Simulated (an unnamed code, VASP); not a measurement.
One calculation of KZn3, two programs

```
CELL_PARAMETERS angstrom
4.23913 0.00000 0.00000
0.00000 4.23913 0.00000
0.00000 0.00000 4.19555
ATOMIC_POSITIONS crystal
K 0.00000 0.00000 0.00000
Zn 0.00000 0.50000 0.50000
Zn 0.50000 0.00000 0.50000
Zn 0.50000 0.50000 0.00000
```

Alike in both runs: task relaxation of cell and atoms; functional PBE; k mesh 4 × 4 × 4; occupations gaussian, width 0.1 eV; no spin polarisation.

|  | VASP | unnamed code |
| --- | --- | --- |
| version | VASP 6.6.1 | unnamed code |
| potentials or method | VASP PAW PBE potentials, release 64 (K_sv, Zn) | scalar-relativistic, plane waves, PAW |
| plane-wave cutoff (eV) | 600 | 420 |
| valence electrons in the cell | 45 | 45 |

VASP gave:

| Quantity | Value |
| --- | --- |
| gap on the k mesh at the Fermi level, each at its own relaxed structure (eV) | none |
| relaxed volume (Å³/atom) | 24.97 |
| relaxed length of the cell vector where the two differ most in proportion (Å) | 4.656 |

**Question.** Estimate the unnamed code's values.

**Answer.** gap on the k mesh at the Fermi level, each at its own relaxed structure (eV): none; relaxed volume (Å³/atom): 24.38; relaxed length of the cell vector where the two differ most in proportion (Å): 4.604.

A gap of «none» marks a metal or a gap that the smearing closes.

The k mesh is coarse, so the values compare programs but aren't converged. Noted on VASP's run: the volume moved by over 15 %.

Cost of the runs:

- unnamed code: 8 s of wall time on 1 thread of an Intel Xeon 6975P-C (Granite Rapids), started by `dft run input.yaml --threads 1 --pin off --max-ram 2560MiB --backend cpu --events-out ev --progress --plain --runs-dir out`.

Each run was timed once on a shared host, so it is rough. The unnamed code's time covers its whole relaxation, of 5 steps. The unnamed code was a development build. These times show the scale of the cost.
